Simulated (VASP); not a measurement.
# InSb in VASP: a series of runs

Runs on InSb. Level: PBE+D3(BJ). Tasks: single point.

Program: VASP 6.6.1. These are calculated values, not measurements. Logs are shortened: lines on timing, memory, paths and dates and some standing lists are left out, and cuts for length are marked.

### 1 The cell of the first run

The cell holds a slab with vacuum, 2 atoms: a = 4.728 Å, b = 4.728 Å, c = 28.000 Å, α = 90.00°, β = 90.00°, γ = 120.00°.

### 2 Single point, PBE+D3(BJ)

INCAR reads:

```
SYSTEM = InSb
  PREC = Accurate
  ENCUT = 400
  EDIFF = 1E-6
  ISMEAR = 0
  SIGMA = 0.02
  LREAL = .FALSE.
  LASPH = .TRUE.
  NELM = 120
  ALGO = Normal
  ISIF = 2
  LWAVE = .FALSE.
  LCHARG = .TRUE.
  LDIPOL = .TRUE.
  IDIPOL = 3
  DIPOL = 0.5 0.5 0.500
  GGA = PE
  IVDW = 12
  LELF = .TRUE.
  LVHAR = .TRUE.
  LVACPOTAV = .TRUE.
  NBANDS = 16
  GGA_COMPAT = .FALSE.
  NELMDL = -8
```

KPOINTS reads:

```
regular mesh
0
G
  9 9 1
  0 0 0
```

POSCAR reads:

```
InSb
1.0
    4.7280000000      0.0000000000      0.0000000000
   -2.3640000000      4.0945681091      0.0000000000
    0.0000000000      0.0000000000     28.0000000000
In Sb
1 1
Direct
    0.3333333333      0.6666666667      0.5118571429
    0.6666666667      0.3333333333      0.4881428571
```

Potentials or basis: VASP PAW PBE potentials, release 64 (In_d, Sb).

Launch:

```console
$ cat potpaw_PBE.64/In_d/POTCAR potpaw_PBE.64/Sb/POTCAR > POTCAR
$ mpirun -np 1 vasp_std > vasp.out
```

OUTCAR:

```text
SYSTEM = InSb
   PREC = Accurate
   ENCUT = 400
   EDIFF = 1E-6
   ISMEAR = 0
   LREAL = .FALSE.
   LASPH = .TRUE.
   NELM = 120
   ISIF = 2
   GGA = PE
   IVDW = 12
   NELMDL = -8
 IVDW          = 12

 ion  position               nearest neighbor table
   1  0.333  0.667  0.512-   2 2.81   2 2.81   2 2.81
   2  0.667  0.333  0.488-   1 2.81   1 2.81   1 2.81

  LATTYP: Found a hexagonal cell.
 ALAT       =     4.7280000000
 C/A-ratio  =     5.9221658206

  Lattice vectors:

 A1 = (   4.7280000000,   0.0000000000,   0.0000000000)
 A2 = (  -2.3640000000,   4.0945681091,   0.0000000000)
 A3 = (   0.0000000000,   0.0000000000,  28.0000000000)

Analysis of symmetry for initial positions (statically):
=====================================================================
 Subroutine PRICEL returns:
 Original cell was already a primitive cell.

 Routine SETGRP: Setting up the symmetry group for a
 hexagonal supercell.

 Subroutine GETGRP returns: Found  6 space group operations
 (whereof  6 operations were pure point group operations)
 out of a pool of 24 trial point group operations.

The static configuration has the point symmetry C_3v.

Analysis of symmetry for dynamics (positions and initial velocities):
=====================================================================
 Subroutine PRICEL returns:
 Original cell was already a primitive cell.

 Routine SETGRP: Setting up the symmetry group for a
 hexagonal supercell.

 Subroutine GETGRP returns: Found  6 space group operations
 (whereof  6 operations were pure point group operations)
 out of a pool of 24 trial point group operations.

The dynamic configuration has the point symmetry C_3v.

 Subroutine INISYM returns: Found  6 space group operations
 (whereof  6 operations are pure point group operations),
 and found     1 'primitive' translations

----------------------------------------------------------------------------------------

                                     Primitive cell

  volume of cell :     542.0553

  direct lattice vectors                    reciprocal lattice vectors
     4.728000000  0.000000000  0.000000000     0.211505922  0.122113001  0.000000000
    -2.364000000  4.094568109  0.000000000     0.000000000  0.244226002  0.000000000
     0.000000000  0.000000000 28.000000000     0.000000000  0.000000000  0.035714286

  length of vectors
     4.728000000  4.728000000 28.000000000     0.244226002  0.244226002  0.035714286

  position of ions in fractional coordinates (direct lattice)
     0.333333333  0.666666667  0.511857143
     0.666666667  0.333333333  0.488142857

  ion indices of the primitive-cell ions
   primitive index   ion index
                 1           1
                 2           2

----------------------------------------------------------------------------------------

 KPOINTS: regular mesh

Automatic generation of k-mesh.
 Grid dimensions read from file:
 generate k-points for:    9    9    1

 Generating k-lattice:

  Cartesian coordinates                     Fractional coordinates (reciprocal lattice)
     0.023500658  0.013568111  0.000000000     0.111111111 -0.000000000  0.000000000
     0.000000000  0.027136222  0.000000000     0.000000000  0.111111111  0.000000000
     0.000000000  0.000000000  0.035714286     0.000000000  0.000000000  1.000000000

  Length of vectors
     0.027136222  0.027136222  0.035714286

  Shift w.r.t. Gamma in fractional coordinates (k-lattice)
     0.000000000  0.000000000  0.000000000

 Subroutine IBZKPT returns following result:
 ===========================================

 Found     12 irreducible k-points:

 Following reciprocal coordinates:
            Coordinates               Weight
  0.000000  0.000000  0.000000      1.000000
  0.111111 -0.000000  0.000000      6.000000
  0.222222 -0.000000  0.000000      6.000000
  0.333333 -0.000000  0.000000      6.000000
  0.444444 -0.000000  0.000000      6.000000
  0.111111  0.111111  0.000000      6.000000
  0.222222  0.111111  0.000000     12.000000
  0.333333  0.111111  0.000000     12.000000
  0.444444  0.111111  0.000000      6.000000
  0.222222  0.222222  0.000000      6.000000
  0.333333  0.222222  0.000000     12.000000
  0.333333  0.333333  0.000000      2.000000
   k-points           NKPTS =     12   k-points in BZ     NKDIM =     12   number of bands    NBANDS=     16
   number of dos      NEDOS =    301   number of ions     NIONS =      2
   total plane-waves  NPLWV = 196608
   dimension x,y,z NGX =    32 NGY =   32 NGZ =  192
   dimension x,y,z NGXF=    64 NGYF=   64 NGZF=  384
   ions per type =               1   1
   NGX,Y,Z   is equivalent  to a cutoff of  11.25, 11.25, 11.40 a.u.
   NGXF,Y,Z  is equivalent  to a cutoff of  22.50, 22.50, 22.80 a.u.
 SYSTEM =  InSb
   PREC   = accura    normal or accurate (medium, high low for compatibility)
   ISTART =      0    job   : 0-new  1-cont  2-samecut
   ICHARG =      2    charge: 1-file 2-atom 10-const
   ISPIN  =      1    spin polarized calculation?
   LNONCOLLINEAR =      F non collinear calculations
   LSORBIT =      F    spin-orbit coupling
   LASPH  =      T    aspherical Exc in radial PAW
   ENCUT  =  400.0 eV  29.40 Ry    5.42 a.u.   7.71  7.71 45.66*2*pi/ulx,y,z
   NELM   =    120;   NELMIN=  2; NELMDL= -8     # of ELM steps
   EDIFF  = 0.1E-05   stopping-criterion for ELM
   LREAL  =      F    real-space projection
   EDIFFG = 0.1E-04   stopping-criterion for IOM
   NSW    =      0    number of steps for IOM
   IBRION =     -1    ionic relax: 0-MD 1-quasi-New 2-CG
   NFREE  =      0    steps in history (QN), initial steepest desc. (CG)
   ISIF   =      2    stress and relaxation
   ISYM   =      2    0-nonsym 1-usesym 2-fastsym
   POTIM  = 0.5000    time-step for ionic-motion
   TEBEG  =    0.0;   TEEND  =   0.0 temperature during run
   PSTRESS=    0.0 pullay stress
   NELECT =      18.0000    total number of electrons
   NUPDOWN=      -1.0000    fix difference up-down
   EMIN   =  10.00;   EMAX   =-10.00  energy-range for DOS
   EFERMI =   0.00;   METHOD = LEGACY
   ISMEAR =     0;   SIGMA  =   0.02  broadening in eV -4-tet -1-fermi 0-gaus
   EFERMI_NEDOS =   21; number of points for ismear=-14 and -15
   IALGO  =     38    algorithm
   IMIX   =      4    mixing-type and parameters
     AMIX     =   0.40;   BMIX     =  1.00
     AMIX_MAG =   1.60;   BMIX_MAG =  1.00
  volume/ion in A,a.u.               =     271.03      1828.98
  Fermi-wavevector in a.u.,A,eV,Ry     =   0.526200  0.994374  3.767274  0.276887
  Thomas-Fermi vector in A             =   1.546783
   LORBIT       =      0    0 simple, 1 ext, 2 COOP (PROOUT), +10 PAW based schemes
   GGA     = PE    functional components
   LHFCALC =     F    Hartree Fock is set to
   AEXX    =    0.0000 exact exchange contribution
   IVDW    =    12    specifies the selected vdW correction
   LEPSILON=     F    determine dielectric tensor
   LRPA    =     F    only Hartree local field effects (RPA)
 non-spin polarized calculation
 Gauss-broadening in eV      SIGMA  =   0.02
  energy-cutoff  :      400.00
  volume of cell :      542.06
 maximum number of plane-waves:      9913
 NGX is ok and might be reduce to    32
   NGX = 15   NGY = 15   NGZ = 91

 dipolmoment           0.000000      0.000000      0.000001 electrons x Angstroem

 number of electron      18.0000017 magnetization

 dipolmoment           0.000000      0.000000     -0.063754 electrons x Angstroem

 Free energy of the ion-electron system (eV)
  ---------------------------------------------------
  ext. energy  EPLUGINS =         0.00000000
  ---------------------------------------------------
  free energy    TOTEN  =        -6.18449169 eV

  energy without entropy =       -6.18449169  energy(sigma->0) =       -6.18449169

 E-fermi :  -3.5005     XC(G=0):  -1.5689

 val. band max:       -3.6488326987   @ k =   0.3333   0.3333   0.0000
 cond. band min:      -3.3179642093   @ k =   0.0000   0.0000   0.0000
 fundamental gap:      0.3308684895
 Fermi energy:        -3.5005463345

 k-point     1 :       0.0000    0.0000    0.0000
  band No.  band energies     occupation
      1     -17.9409      2.00000
      2     -17.8721      2.00000
      3     -17.8721      2.00000
      4     -17.8101      2.00000
      5     -17.8101      2.00000
      6     -12.8964      2.00000
[... 8 lines left out ...]
     15       1.1378      0.00000
     16       1.3996      0.00000

 k-point     2 :       0.1111   -0.0000    0.0000
  band No.  band energies     occupation
      1     -17.9384      2.00000
      2     -17.8744      2.00000
      3     -17.8715      2.00000
      4     -17.8113      2.00000
      5     -17.8078      2.00000
      6     -12.8112      2.00000
[... 8 lines left out ...]
     15       1.2288      0.00000
     16       1.4236      0.00000

 k-point     3 :       0.2222   -0.0000    0.0000
  band No.  band energies     occupation
      1     -17.9323      2.00000
      2     -17.8803      2.00000
      3     -17.8704      2.00000
      4     -17.8142      2.00000
      5     -17.8015      2.00000
      6     -12.5689      2.00000
[... 8 lines left out ...]
     15       1.5078      0.00000
     16       1.6472      0.00000

 k-point     4 :       0.3333   -0.0000    0.0000
  band No.  band energies     occupation
      1     -17.9255      2.00000
      2     -17.8870      2.00000
      3     -17.8695      2.00000
      4     -17.8175      2.00000
      5     -17.7939      2.00000
      6     -12.2242      2.00000
[... 8 lines left out ...]
     15       2.3850      0.00000
     16       2.4010      0.00000
[... 96 lines left out ...]
 k-point    10 :       0.2222    0.2222    0.0000
  band No.  band energies     occupation
      1     -17.9199      2.00000
      2     -17.8909      2.00000
      3     -17.8703      2.00000
      4     -17.8179      2.00000
      5     -17.7921      2.00000
      6     -12.0440      2.00000
[... 8 lines left out ...]
     15       2.3157      0.00000
     16       2.5443      0.00000

 k-point    11 :       0.3333    0.2222    0.0000
  band No.  band energies     occupation
      1     -17.9132      2.00000
      2     -17.8963      2.00000
      3     -17.8707      2.00000
      4     -17.8191      2.00000
      5     -17.7893      2.00000
      6     -11.7918      2.00000
[... 8 lines left out ...]
     15       2.9801      0.00000
     16       3.0643      0.00000

 k-point    12 :       0.3333    0.3333    0.0000
  band No.  band energies     occupation
      1     -17.9055      2.00000
      2     -17.9030      2.00000
      3     -17.8712      2.00000
      4     -17.8191      2.00000
      5     -17.7890      2.00000
      6     -11.6947      2.00000
[... 8 lines left out ...]
     15       2.8074      0.00000
     16       2.9695      0.00000

------------------------ aborting loop because EDIFF is reached ----------------------------------------

 Edisp (eV)   -0.27110

 E8    (eV) :    -0.1386

  FORCE on cell =-STRESS in cart. coord.  units (eV):
  Direction    XX          YY          ZZ          XY          YZ          ZX
  --------------------------------------------------------------------------------------
  -------------------------------------------------------------------------------------
  Total      -0.69142    -0.69142     0.07178     0.00000     0.00000     0.00000
  in kB      -2.04366    -2.04366     0.21215     0.00000     0.00000     0.00000
  external pressure =       -1.29 kB  Pullay stress =        0.00 kB

 VOLUME and BASIS-vectors are now :
 -----------------------------------------------------------------------------
  energy-cutoff  :      400.00
  volume of cell :      542.06
      direct lattice vectors                 reciprocal lattice vectors
     4.728000000  0.000000000  0.000000000     0.211505922  0.122113001  0.000000000
    -2.364000000  4.094568109  0.000000000     0.000000000  0.244226002  0.000000000
     0.000000000  0.000000000 28.000000000     0.000000000  0.000000000  0.035714286

 POSITION                                       TOTAL-FORCE (eV/Angst)
 -----------------------------------------------------------------------------------
     -0.00000      2.72971     14.33200        -0.000000      0.000000      0.135842
      2.36400      1.36486     13.66800         0.000000     -0.000000     -0.135842
 -----------------------------------------------------------------------------------
    total drift:                                0.000001     -0.000001     -0.000453

  FREE ENERGIE OF THE ION-ELECTRON SYSTEM (eV)
  ---------------------------------------------------
  free  energy   TOTEN  =        -6.4555959172 eV

  energy  without entropy=       -6.4555959172  energy(sigma->0) =       -6.45559592

 vacuum level on the upper side and lower side of the slab         0.896         1.493
```

Wall time 2.5 min (1 thread of Intel Xeon 8481C, shared host); peak memory 0.48 GiB.

Results:

* Free energy: -6.4556 eV
* Largest force: 0.136 eV/Å
* Band gap on the k mesh: 0.33 eV (least direct gap 0.51 eV)
* Dispersion energy per atom: -0.136 eV

Forces in eV/Å, atoms in the order of the input:
```
In   0.000  0.000  0.136
Sb   0.000  0.000 -0.136
```

Levels at points of the mesh, in eV from the valence-band top:
```tsv
k point	band 7	band 8	band 9	band 10	band 11	band 12
(0.00, 0.00, 0.00)	-2.14	-0.18	-0.18	0.33	3.06	3.96
```

Caveat: semilocal functionals underestimate gaps, and a narrow one can read as zero; spin-orbit coupling is left out, which moves the levels of the heavy elements.

### 3 Single point, PBE+D3(BJ)

This run uses another cell than the first one.

INCAR reads:

```
SYSTEM = InSb
ALGO = Normal ; DIPOL = 0.5 0.5 0.500
EDIFF = 1E-6 ; ENCUT = 400
GGA = PE ; GGA_COMPAT = .FALSE.
IDIPOL = 3 ; ISIF = 2
ISMEAR = 0 ; IVDW = 12
LASPH = .TRUE. ; LCHARG = .FALSE.
LDIPOL = .TRUE. ; LREAL = .FALSE.
LWAVE = .FALSE. ; NBANDS = 16
NELM = 120 ; NELMDL = -8
PREC = Accurate ; SIGMA = 0.02
```

KPOINTS reads:

```
k-points
0
G
  9 9 1
  0 0 0
```

POSCAR reads:

```
InSb
1.0
    4.5790000000      0.0000000000      0.0000000000
   -2.2895000000      3.9655303239      0.0000000000
    0.0000000000      0.0000000000     28.0000000000
In Sb
1 1
Direct
    0.3333333333      0.6666666667      0.5207500000
    0.6666666667      0.3333333333      0.4792500000
```

Potentials or basis: VASP PAW PBE potentials, release 64 (In_d, Sb).

Launch:

```console
$ cat potpaw_PBE.64/In_d/POTCAR potpaw_PBE.64/Sb/POTCAR > POTCAR
$ mpirun -np 1 vasp_std > vasp.out
```

OUTCAR:

```text
SYSTEM = InSb
   EDIFF = 1E-6
   ENCUT = 400
   GGA = PE
   ISIF = 2
   ISMEAR = 0
   IVDW = 12
   LASPH = .TRUE.
   LREAL = .FALSE.
   NELM = 120
   NELMDL = -8
   PREC = Accurate
 IVDW          = 12

 ion  position               nearest neighbor table
   1  0.333  0.667  0.521-   2 2.89   2 2.89   2 2.89
   2  0.667  0.333  0.479-   1 2.89   1 2.89   1 2.89

  LATTYP: Found a hexagonal cell.
 ALAT       =     4.5790000000
 C/A-ratio  =     6.1148722428

  Lattice vectors:

 A1 = (   4.5790000000,   0.0000000000,   0.0000000000)
[... 407 lines left out ...]

 Edisp (eV)   -0.28979

 E8    (eV) :    -0.1487

  FORCE on cell =-STRESS in cart. coord.  units (eV):
  Direction    XX          YY          ZZ          XY          YZ          ZX
  --------------------------------------------------------------------------------------
  -------------------------------------------------------------------------------------
  Total      -0.54449    -0.54449    -1.22477     0.00000    -0.00000    -0.00000
  in kB      -1.71582    -1.71582    -3.85953     0.00000    -0.00000    -0.00000
  external pressure =       -2.43 kB  Pullay stress =        0.00 kB

 VOLUME and BASIS-vectors are now :
 -----------------------------------------------------------------------------
  energy-cutoff  :      400.00
  volume of cell :      508.43
      direct lattice vectors                 reciprocal lattice vectors
     4.579000000  0.000000000  0.000000000     0.218388294  0.126086541  0.000000000
    -2.289500000  3.965530324  0.000000000     0.000000000  0.252173081  0.000000000
     0.000000000  0.000000000 28.000000000     0.000000000  0.000000000  0.035714286

 POSITION                                       TOTAL-FORCE (eV/Angst)
 -----------------------------------------------------------------------------------
     -0.00000      2.64369     14.58100         0.000000      0.000000     -1.038637
      2.28950      1.32184     13.41900        -0.000000      0.000000      1.038637
 -----------------------------------------------------------------------------------
    total drift:                                0.000000     -0.000000     -0.000469

  FREE ENERGIE OF THE ION-ELECTRON SYSTEM (eV)
  ---------------------------------------------------
  free  energy   TOTEN  =        -6.2943092478 eV

  energy  without entropy=       -6.2943092478  energy(sigma->0) =       -6.29430925

 vacuum level on the upper side and lower side of the slab         0.710         1.684
```

OSZICAR:

```text
N       E                     dE             d eps       ncg     rms          rms(c)
DAV:   1     0.867788424255E+02    0.86779E+02   -0.55733E+03   472   0.601E+02
DAV:   2     0.103792244390E+00   -0.86675E+02   -0.84472E+02   464   0.187E+02
DAV:   3    -0.611901562784E+01   -0.62228E+01   -0.62053E+01   512   0.562E+01
[... 18 lines left out ...]
DAV:  22    -0.600449250329E+01   -0.28952E-04   -0.10767E-06   376   0.461E-03    0.511E-04
DAV:  23    -0.600450615787E+01   -0.13655E-04   -0.40841E-07   400   0.228E-03    0.258E-04
DAV:  24    -0.600451082314E+01   -0.46653E-05   -0.86611E-08   336   0.848E-04    0.172E-04
DAV:  25    -0.600451381829E+01   -0.29951E-05   -0.62087E-08   360   0.738E-04    0.867E-05
DAV:  26    -0.600451429236E+01   -0.47408E-06   -0.75454E-09   376   0.582E-04
   1 F= -.62943092E+01 E0= -.62943092E+01  d E =-.134064E-11
```

stdout:

```text
POSCAR found type information on POSCAR InSb
 POSCAR found :  2 types and       2 ions
 scaLAPACK will be used
 LDA part: xc-table for (Slater+PW92), standard interpolation
 POSCAR, INCAR and KPOINTS ok, starting setup
 FFT: planning ... GRIDC
 FFT: planning ... GRID_SOFT
 FFT: planning ... GRID
 WAVECAR not read
 entering main loop
```

Wall time 2.9 min (1 thread of Intel Xeon 8481C, shared host); peak memory 0.43 GiB.

Results:

```yaml
Free_energy: -6.2943 eV
Largest_force: 1.039 eV/Å
Band_gap_on_the_k_mesh: 0.27 eV (least direct gap 0.81 eV)
Dispersion_energy_per_atom: -0.145 eV
```

Forces in eV/Å, atoms in the order of the input:
```
In   0.000  0.000 -1.039
Sb   0.000  0.000  1.039
```

Levels at points of the mesh, in eV from the valence-band top:
| k point | band 6 | band 7 | band 8 | band 9 | band 10 | band 11 | band 12 | band 13 |
| --- | --- | --- | --- | --- | --- | --- | --- | --- |
| (0.00, 0.00, 0.00) | -9.54 | -3.44 | 0.00 | 0.00 | 0.81 | 1.73 | 3.52 | 3.83 |

Caveat: semilocal functionals underestimate gaps, and a narrow one can read as zero; spin-orbit coupling is left out, which moves the levels of the heavy elements.
